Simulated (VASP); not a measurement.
Input of a VASP 6.6.1 run:

File POSCAR:

```
H
1.0
   10.5000000000      0.0000000000      0.0000000000
    0.0000000000     11.0000000000      0.0000000000
    0.0000000000      0.0000000000     11.5000000000
H
1
Direct
    0.5000000000      0.5045454500      0.5000000000
```

INCAR.step1

```
  PREC = Accurate
  ENCUT = 400
  EDIFF = 1E-5
  ISMEAR = 0
  SIGMA = 0.005
  LREAL = F
  LASPH = T
  NELM = 200
  ALGO = Normal
  ISIF = 2
  LWAVE = T
  ISPIN = 2
  MAGMOM = 1.1
  LORBIT = 11
  NBANDS = 10
  GGA = PE
  GGA_COMPAT = F
  NELMDL = -8
```

File INCAR.step2:

```
  PREC = Accurate
  ENCUT = 400
  EDIFF = 1E-6
  ISMEAR = 0
  SIGMA = 0.005
  LREAL = F
  LASPH = T
  NELM = 200
  ALGO = Normal
  ISIF = 2
  LWAVE = F
  LCHARG = T
  ISPIN = 2
  MAGMOM = 1.1
  LORBIT = 11
  GGA = PE
  LHFCALC = T
  HFSCREEN = 0.2079
  PRECFOCK = Normal
  IVDW = 12
  VDW_S6 = 1.0
  VDW_S8 = 2.31
  VDW_A1 = 0.383
  VDW_A2 = 5.685
  LELF = T
  LVHAR = T
  NBANDS = 10
  ISTART = 1
  GGA_COMPAT = F
```

The input KPOINTS:

```
Automatic mesh
0
Gamma
  1 1 1
```

Potentials or basis: VASP PAW PBE potentials, release 64 (H).

Run with:

```console
$ cat potpaw_PBE.64/H/POTCAR > POTCAR
$ cp INCAR.step1 INCAR
$ mpirun -np 1 vasp_gam > vasp.out
$ cp INCAR.step2 INCAR
$ mpirun -np 1 vasp_gam > vasp.out
```

Q: What does it give for the dispersion energy per atom?

A: 0.000 eV.

Q: Predict the gap between the frontier levels.

A: 8.52 eV.

Timing: the HSE06+D3(BJ) single point behind this needed 6.1 min of wall time on one MPI rank of Intel Xeon 6975P-C (Granite Rapids). The host was shared with other jobs.
